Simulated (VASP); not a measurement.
# Na3N in VASP: single point with PBEsol

Aim: the single point of Na3N with PBEsol.

Everything below comes from runs of VASP 6.6.1. Logs are shortened: lines on timing, memory, paths and dates and some standing lists are left out, and cuts for length are marked.

## 1. The cell of the first run

The cell holds a slab with vacuum, 4 atoms: a = 3.609 Å, b = 3.609 Å, c = 24.894 Å, α = 90.00°, β = 90.00°, γ = 109.47°.

## 2. Single point, PBEsol

Input file INCAR:

```
PREC = Accurate
ENCUT = 520
EDIFF = 1E-6
ISMEAR = 0
SIGMA = 0.1
LREAL = False
LASPH = True
NELM = 120
ALGO = Normal
ISIF = 2
LWAVE = False
LCHARG = True
LDIPOL = True
IDIPOL = 3
DIPOL = 0.5 0.5 0.422
GGA = PS
LELF = True
LVHAR = True
LVACPOTAV = True
NBANDS = 21
GGA_COMPAT = False
NELMDL = -8
```

Input file KPOINTS:

```
regular mesh
0
Gamma
  9 9 1
```

Input file POSCAR:

```
Na3N
1.0
    3.6090446020      0.0000000000      0.0000000000
   -1.2030148673      3.4026398823      0.0000000000
    0.0000000000      0.0000000000     24.8935451559
Na N
3 1
Direct
    0.5000000000      0.5000000000      0.3414539772
    0.0608347562     -0.0608347562      0.4169520861
    0.7521024465      0.2478975535      0.4887373273
    0.4243989972      0.5756010028      0.4390962040
```

Potentials or basis: VASP PAW PBE potentials, release 64 (Na_pv, N).

Run with:

```sh
cat potpaw_PBE.64/Na_pv/POTCAR potpaw_PBE.64/N/POTCAR > POTCAR
mpirun -np 1 vasp_std > vasp.out
```

OUTCAR:

```text
PREC = Accurate
   ENCUT = 520
   EDIFF = 1E-6
   ISMEAR = 0
   LREAL = False
   LASPH = True
   NELM = 120
   ISIF = 2
   GGA = PS
   NELMDL = -8

 ion  position               nearest neighbor table
   1  0.500  0.500  0.341-
   2  0.061  0.939  0.417-   4 2.21   3 2.55
   3  0.752  0.248  0.489-   2 2.55
   4  0.424  0.576  0.439-   2 2.21

  LATTYP: Found a base centered orthorhombic cell.
 ALAT       =     4.1673657450
 B/A-ratio  =     1.4142135624
 C/A-ratio  =     5.9734486193

  Lattice vectors:

 A1 = (   3.6090446020,   0.0000000000,   0.0000000000)
 A2 = (  -1.2030148673,   3.4026398823,   0.0000000000)
 A3 = (   0.0000000000,   0.0000000000,  24.8935451559)

Analysis of symmetry for initial positions (statically):
=====================================================================
 Subroutine PRICEL returns:
 Original cell was already a primitive cell.

 Routine SETGRP: Setting up the symmetry group for a
 base centered orthorhombic supercell.

 Subroutine GETGRP returns: Found  2 space group operations
 (whereof  2 operations were pure point group operations)
 out of a pool of  8 trial point group operations.

The static configuration has the point symmetry C_1h.

Analysis of symmetry for dynamics (positions and initial velocities):
=====================================================================
 Subroutine PRICEL returns:
 Original cell was already a primitive cell.

 Routine SETGRP: Setting up the symmetry group for a
 base centered orthorhombic supercell.

 Subroutine GETGRP returns: Found  2 space group operations
 (whereof  2 operations were pure point group operations)
 out of a pool of  8 trial point group operations.

The dynamic configuration has the point symmetry C_1h.

 Subroutine INISYM returns: Found  2 space group operations
 (whereof  2 operations are pure point group operations),
 and found     1 'primitive' translations

----------------------------------------------------------------------------------------

                                     Primitive cell

  volume of cell :     305.6997

  direct lattice vectors                    reciprocal lattice vectors
     3.609044602  0.000000000  0.000000000     0.277081641  0.097963154  0.000000000
    -1.203014867  3.402639882  0.000000000     0.000000000  0.293889461  0.000000000
     0.000000000  0.000000000 24.893545156     0.000000000  0.000000000  0.040171056

  length of vectors
     3.609044602  3.609044602 24.893545156     0.293889461  0.293889461  0.040171056

  position of ions in fractional coordinates (direct lattice)
     0.500000000  0.500000000  0.341453977
     0.060834756  0.939165244  0.416952086
     0.752102446  0.247897554  0.488737327
     0.424398997  0.575601003  0.439096204

  ion indices of the primitive-cell ions
   primitive index   ion index
                 1           1
                 2           2
                 3           3
                 4           4

----------------------------------------------------------------------------------------

 KPOINTS: regular mesh

Automatic generation of k-mesh.
 Grid dimensions read from file:
 generate k-points for:    9    9    1

 Generating k-lattice:

  Cartesian coordinates                     Fractional coordinates (reciprocal lattice)
     0.030786849  0.010884795  0.000000000     0.111111111  0.000000000  0.000000000
     0.000000000  0.032654385  0.000000000     0.000000000  0.111111111  0.000000000
     0.000000000  0.000000000  0.040171056     0.000000000  0.000000000  1.000000000

  Length of vectors
     0.032654385  0.032654385  0.040171056

  Shift w.r.t. Gamma in fractional coordinates (k-lattice)
     0.000000000  0.000000000  0.000000000

 Subroutine IBZKPT returns following result:
 ===========================================

 Found     25 irreducible k-points:

 Following reciprocal coordinates:
            Coordinates               Weight
  0.000000  0.000000  0.000000      1.000000
  0.111111  0.000000  0.000000      4.000000
  0.222222  0.000000  0.000000      4.000000
  0.333333  0.000000  0.000000      4.000000
  0.444444  0.000000  0.000000      4.000000
  0.111111  0.111111  0.000000      2.000000
[... 16 lines left out ...]
 -0.333333  0.333333  0.000000      2.000000
  0.444444  0.444444  0.000000      2.000000
   k-points           NKPTS =     25   k-points in BZ     NKDIM =     25   number of bands    NBANDS=     21
   number of dos      NEDOS =    301   number of ions     NIONS =      4
   total plane-waves  NPLWV = 150528
   dimension x,y,z NGX =    28 NGY =   28 NGZ =  192
   dimension x,y,z NGXF=    56 NGYF=   56 NGZF=  384
   ions per type =               3   1
   NGX,Y,Z   is equivalent  to a cutoff of  12.90, 12.90, 12.82 a.u.
   NGXF,Y,Z  is equivalent  to a cutoff of  25.80, 25.80, 25.64 a.u.
 SYSTEM =  unknown system
   PREC   = accura    normal or accurate (medium, high low for compatibility)
   ISTART =      0    job   : 0-new  1-cont  2-samecut
   ICHARG =      2    charge: 1-file 2-atom 10-const
   ISPIN  =      1    spin polarized calculation?
   LNONCOLLINEAR =      F non collinear calculations
   LSORBIT =      F    spin-orbit coupling
   LASPH  =      T    aspherical Exc in radial PAW
   ENCUT  =  520.0 eV  38.22 Ry    6.18 a.u.   6.71  6.71 46.29*2*pi/ulx,y,z
   NELM   =    120;   NELMIN=  2; NELMDL= -8     # of ELM steps
   EDIFF  = 0.1E-05   stopping-criterion for ELM
   LREAL  =      F    real-space projection
   EDIFFG = 0.1E-04   stopping-criterion for IOM
   NSW    =      0    number of steps for IOM
   IBRION =     -1    ionic relax: 0-MD 1-quasi-New 2-CG
   NFREE  =      0    steps in history (QN), initial steepest desc. (CG)
   ISIF   =      2    stress and relaxation
   ISYM   =      2    0-nonsym 1-usesym 2-fastsym
   POTIM  = 0.5000    time-step for ionic-motion
   TEBEG  =    0.0;   TEEND  =   0.0 temperature during run
   PSTRESS=    0.0 pullay stress
   NELECT =      26.0000    total number of electrons
   NUPDOWN=      -1.0000    fix difference up-down
   EMIN   =  10.00;   EMAX   =-10.00  energy-range for DOS
   EFERMI =   0.00;   METHOD = LEGACY
   ISMEAR =     0;   SIGMA  =   0.10  broadening in eV -4-tet -1-fermi 0-gaus
   EFERMI_NEDOS =   21; number of points for ismear=-14 and -15
   IALGO  =     38    algorithm
   IMIX   =      4    mixing-type and parameters
     AMIX     =   0.40;   BMIX     =  1.00
     AMIX_MAG =   1.60;   BMIX_MAG =  1.00
  volume/ion in A,a.u.               =      76.42       515.74
  Fermi-wavevector in a.u.,A,eV,Ry     =   0.719948  1.360504  7.052236  0.518325
  Thomas-Fermi vector in A             =   1.809274
   LORBIT       =      0    0 simple, 1 ext, 2 COOP (PROOUT), +10 PAW based schemes
   GGA     = PS    functional components
   LHFCALC =     F    Hartree Fock is set to
   AEXX    =    0.0000 exact exchange contribution
   IVDW    =     0    specifies the selected vdW correction
   LEPSILON=     F    determine dielectric tensor
   LRPA    =     F    only Hartree local field effects (RPA)
 non-spin polarized calculation
 Gauss-broadening in eV      SIGMA  =   0.10
  energy-cutoff  :      520.00
  volume of cell :      305.70
 maximum number of plane-waves:      8256
   NGX = 13   NGY = 13   NGZ = 93

 dipolmoment           0.000000      0.000000      0.052592 electrons x Angstroem

 number of electron      26.0000012 magnetization

 dipolmoment           0.000000      0.000000     -0.061650 electrons x Angstroem

 Free energy of the ion-electron system (eV)
  ---------------------------------------------------
  ext. energy  EPLUGINS =         0.00000000
  ---------------------------------------------------
  free energy    TOTEN  =       -10.70306249 eV

  energy without entropy =      -10.68531561  energy(sigma->0) =      -10.69418905

 E-fermi :  -1.5819     XC(G=0):  -2.6572

 val. band max:       -1.5997935655   @ k =  -0.2222   0.1111   0.0000
 cond. band min:      -1.5728748894   @ k =   0.2222   0.1111   0.0000
 fundamental gap:      0.0269186761
 Fermi energy:        -1.5819419441

 k-point     1 :       0.0000    0.0000    0.0000
  band No.  band energies     occupation
      1     -26.3328      2.00000
      2     -26.2970      2.00000
      3     -26.2317      2.00000
      4     -25.0999      2.00000
      5     -24.9848      2.00000
      6     -24.9585      2.00000
[... 13 lines left out ...]
     20       2.3439      0.00000
     21       3.6680      0.00000

 k-point     2 :       0.1111    0.0000    0.0000
  band No.  band energies     occupation
      1     -26.3346      2.00000
      2     -26.2988      2.00000
      3     -26.2316      2.00000
      4     -25.0998      2.00000
      5     -24.9875      2.00000
      6     -24.9606      2.00000
[... 13 lines left out ...]
     20       2.5302      0.00000
     21       3.7861      0.00000

 k-point     3 :       0.2222    0.0000    0.0000
  band No.  band energies     occupation
      1     -26.3398      2.00000
      2     -26.3027      2.00000
      3     -26.2313      2.00000
      4     -25.0997      2.00000
      5     -24.9959      2.00000
      6     -24.9642      2.00000
[... 13 lines left out ...]
     20       3.0475      0.00000
     21       3.9432      0.00000

 k-point     4 :       0.3333    0.0000    0.0000
  band No.  band energies     occupation
      1     -26.3468      2.00000
      2     -26.3060      2.00000
      3     -26.2309      2.00000
      4     -25.0998      2.00000
      5     -25.0069      2.00000
      6     -24.9666      2.00000
[... 13 lines left out ...]
     20       3.2574      0.00000
     21       3.7953      0.00000

 k-point     5 :       0.4444    0.0000    0.0000
  band No.  band energies     occupation
      1     -26.3519      2.00000
      2     -26.3077      2.00000
      3     -26.2307      2.00000
      4     -25.1000      2.00000
      5     -25.0145      2.00000
      6     -24.9676      2.00000
[... 13 lines left out ...]
     20       3.7618      0.00000
     21       3.9451      0.00000
[... 382 lines left out ...]
     20       4.2201      0.00000
     21       4.4399      0.00000

 k-point    22 :      -0.4444    0.3333    0.0000
  band No.  band energies     occupation
      1     -26.3470      2.00000
      2     -26.3254      2.00000
      3     -26.2286      2.00000
      4     -25.1039      2.00000
      5     -25.0177      2.00000
      6     -24.9761      2.00000
[... 13 lines left out ...]
     20       4.0770      0.00000
     21       4.2981      0.00000

 k-point    23 :      -0.3333    0.3333    0.0000
  band No.  band energies     occupation
      1     -26.3441      2.00000
      2     -26.3222      2.00000
      3     -26.2290      2.00000
      4     -25.1031      2.00000
      5     -25.0137      2.00000
      6     -24.9732      2.00000
[... 13 lines left out ...]
     20       3.8023      0.00000
     21       4.2945      0.00000

 k-point    24 :       0.4444    0.4444    0.0000
  band No.  band energies     occupation
      1     -26.3482      2.00000
      2     -26.3297      2.00000
      3     -26.2281      2.00000
      4     -25.1051      2.00000
      5     -25.0207      2.00000
      6     -24.9787      2.00000
[... 13 lines left out ...]
     20       4.5813      0.00000
     21       4.8032      0.00000

 [... further k-points ...]
[... 5 lines left out ...]
  --------------------------------------------------------------------------------------
  -------------------------------------------------------------------------------------
  Total        2.2819907      1.8280755      0.0340772     -0.6419331     -0.0180109      0.0254712
  in kB       11.9599529      9.5809752      0.1785994     -3.3643826     -0.0943952      0.1334950
  external PRESSURE =       7.2398425 kB  Pullay stress =       0.0000000 kB

 VOLUME and BASIS-vectors are now :
 -----------------------------------------------------------------------------
  energy-cutoff  :      520.00
  volume of cell :      305.70
      direct lattice vectors                 reciprocal lattice vectors
     3.609044602  0.000000000  0.000000000     0.277081641  0.097963154  0.000000000
    -1.203014867  3.402639882  0.000000000     0.000000000  0.293889461  0.000000000
     0.000000000  0.000000000 24.893545156     0.000000000  0.000000000  0.040171056

 POSITION                                       TOTAL-FORCE (eV/Angst)
 -----------------------------------------------------------------------------------
      1.20301      1.70132      8.50000         0.003484     -0.002463     -0.018607
     -0.91027      3.19564     10.37942        -0.022881      0.016179      0.010843
      2.41615      0.84351     12.16640         0.016787     -0.011870      0.010810
      0.83922      1.95856     10.93066         0.002610     -0.001846     -0.003047
 -----------------------------------------------------------------------------------
    total drift:                               -0.001024      0.000724     -0.000175

  FREE ENERGIE OF THE ION-ELECTRON SYSTEM (eV)
  ---------------------------------------------------
  free  energy   TOTEN  =       -10.7030624891 eV

  energy  without entropy=      -10.6853156143  energy(sigma->0) =      -10.69418905

 vacuum level on the upper side and lower side of the slab         0.566         1.475
```

Run time: 11 min. Hardware: 1 thread of Intel Xeon 8259CL, shared host; peak memory 0.47 GiB.

What came out:

| Item | Value |
| --- | --- |
| Free energy | -10.7031 eV |
| Largest force | 0.030 eV/Å |
| Band gap on the k mesh | zero (bands 13 and 14 overlap by 0.16 eV) |

Forces on the atoms (eV/Å):
```
Na   0.003 -0.002 -0.019
Na  -0.023  0.016  0.011
Na   0.017 -0.012  0.011
N    0.003 -0.002 -0.003
```

Caveat: the PAW data sets were made with another functional, which shifts forces and pressure a little.
